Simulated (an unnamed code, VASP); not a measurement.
## NiO2: VASP beside the unnamed code

The input INCAR:

```
ALGO = Normal ; EDIFF = 1E-6
ENCUT = 700 ; GGA = PS
GGA_COMPAT = F ; ISIF = 2
ISMEAR = -1 ; ISPIN = 2
LASPH = T ; LCHARG = F
LMAXMIX = 4 ; LORBIT = 11
LREAL = F ; LWAVE = F
MAGMOM = 1 0 0 ; NBANDS = 26
NELM = 200 ; PREC = Accurate
SIGMA = 0.05
```

The input KPOINTS:

```
k-points
0
Gamma
  11 11 11
```

The input POSCAR:

```
NiO2
1.0
    1.4205800779      0.8201722904      7.0660723170
   -1.4205800779      0.8201722904      7.0660723170
    0.0000000000     -1.6403445807      7.0660723170
Ni O
1 2
Direct
    0.0000000000      0.0000000000      0.0000000000
    0.3787890000      0.3787890000      0.3787890000
    0.6212110000      0.6212110000      0.6212110000
```

File input.yaml:

```yaml
crystal:
  lattice:
    - [1.4205800779, 0.8201722904, 7.066072317]
    - [-1.4205800779, 0.8201722904, 7.066072317]
    - [0.0, -1.6403445807, 7.066072317]
  atoms:
    - { symbol: Ni, position: [0.0, 0.0, 0.0], spin: 1.0 }
    - { symbol: O, position: [0.378789, 0.378789, 0.378789] }
    - { symbol: O, position: [0.621211, 0.621211, 0.621211] }
hamiltonian:
  xc: pbesol
  pseudopotentials: { kind: paw }
magnetization:
  spin_polarized: true
kpoints:
  mp_grid: { grid: [11, 11, 11] }
scf:
  occupations: { method: fermi_dirac, width: 0.05 }
output:
  forces: true
  stress: true
  eigenvalues: true
  write_density: true
  write_potential: true
  elf: true
  volumetric_format: npy
```

Alike in both runs: task single point; functional PBEsol; k mesh 11 × 11 × 11; occupations fermi-dirac, width 0.05 eV; collinear spin.

|  | VASP | unnamed code |
| --- | --- | --- |
| version | VASP 6.6.1 | unnamed code |
| potentials or method | VASP PAW PBE potentials, release 64 (Ni_sv_GW, O) | unnamed-code PAW |
| plane-wave cutoff (eV) | 700 | 420 |
| valence electrons in the cell | 30 | 30 |

```csv
,VASP,unnamed code,unnamed code less VASP
gap on the k mesh at the Fermi level (eV),1.18,1.19,+0.006
least direct gap on the mesh (eV),1.43,1.44,+0.005
pressure (GPa),-8.1,-8.0,+0.05
"traceless stress, the component that is largest in VASP (GPa)",1.65,1.87,+0.221
rms of the force components (eV/Å),0.445,0.461,+0.0153
net moment per atom (μB),0.00,0.00,0.000
```

VASP's potentials were made for PBE, not for PBEsol. Atom by atom the forces differ by 0.015 eV/Å (rms over components).

Noted on the unnamed code's run: odd divisions of the mesh miss points on the zone boundary, where band edges often lie, so the gap on the mesh can be too wide.

Cost of the runs:

|  | VASP | unnamed code |
| --- | --- | --- |
| wall time | not given | 16 s |
| run on | 1 core | 2 threads |
| processor | Intel Xeon 6975P-C (Granite Rapids) | Arm Neoverse V2 |
| launch command | `mpirun -np 1 vasp_std > vasp.out` | `dft run input.yaml --threads 2 --pin off --max-ram 5632MiB --backend cpu --events-out ev --progress --plain --runs-dir out` |

Each time is that of a single run on a shared host, so it is rough. A time includes anything else that the run computed. The unnamed code was a development build.
